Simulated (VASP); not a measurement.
The system is Ca2ZrN2.

```
CELL_PARAMETERS angstrom
4.00835 0.00000 0.00000
-2.00418 3.47133 0.00000
0.00000 0.00000 6.97345
ATOMIC_POSITIONS crystal
Ca 0.66667 0.33333 0.22640
Ca 0.66667 0.33333 0.77360
Zr 0.00000 0.00000 0.50000
N 0.00000 0.00000 0.00000
N 0.33333 0.66667 0.50000
```

The cell was generated, and may not be a known phase.

```yaml
Program: VASP 6.6.1
Task: relaxation of cell and atoms
Functional: PBE
Potentials_or_basis: VASP PAW PBE potentials, release 64 (Ca_sv, Zr_sv, N)
Cutoff: 600 eV
k_mesh: 4 × 4 × 2
Occupations: gaussian, width 0.15 eV
Spin: no spin polarisation
```

At the start: pressure -7.7 GPa; volume 19.41 Å³/atom.

Task: How do energy, volume and symmetry change on relaxing?

Result: Over 14 steps the energy falls by 768.9 meV/atom and the volume is 20.23 Å³/atom (+4.2 %); space group P-6m2 (No. 187, to 0.1 Å) before and after.

The path:
```csv
step,energy change (eV),largest force (eV/Å),pressure (GPa),volume (Å³)
1,0.0000,3.3440,-7.66,97.03
2,-1.5554,2.6548,2.77,84.45
3,-1.7777,2.0334,12.11,78.79
4,-2.6837,0.2361,9.26,83.38
5,-2.7674,3.3368,9.33,87.61
6,-2.8351,2.0961,9.03,86.12
7,-3.6908,0.9974,0.61,98.18
8,-3.7881,0.4891,-2.57,104.77
9,-3.7887,0.5184,-2.40,104.39
10,-3.8318,0.0977,0.97,101.15
11,-3.8382,0.2039,0.03,101.99
12,-3.8411,0.1105,-0.15,101.97
13,-3.8428,0.0413,-0.43,101.94
14,-3.8443,0.0263,0.01,101.14
```

Final structure:
```yaml
crystal:
  lattice:
    - [3.56966, 0.00000, 0.00000]
    - [-1.78483, 3.09142, 0.00000]
    - [0.00000, 0.00000, 9.16521]
  atoms:
    - { symbol: Ca, position: [0.66667, 0.33333, 0.14758] }
    - { symbol: Ca, position: [0.66667, 0.33333, 0.85242] }
    - { symbol: Zr, position: [0.00000, 0.00000, 0.50000] }
    - { symbol: N, position: [0.00000, 0.00000, 0.00000] }
    - { symbol: N, position: [0.33333, 0.66667, 0.50000] }
```

Caveat: the k points lie up to 0.51 Å⁻¹ apart in the final cell; a cell axis changed by over 15 % at a fixed basis, so the end point is rough.

Timing: the PBE cell relaxation behind this (5 atoms in its input) took 6.1 min of wall time on one MPI rank of virtual AMD Turin. The command was `mpirun -np 1 vasp_std > vasp.out`. The host was shared, so the time is rough.
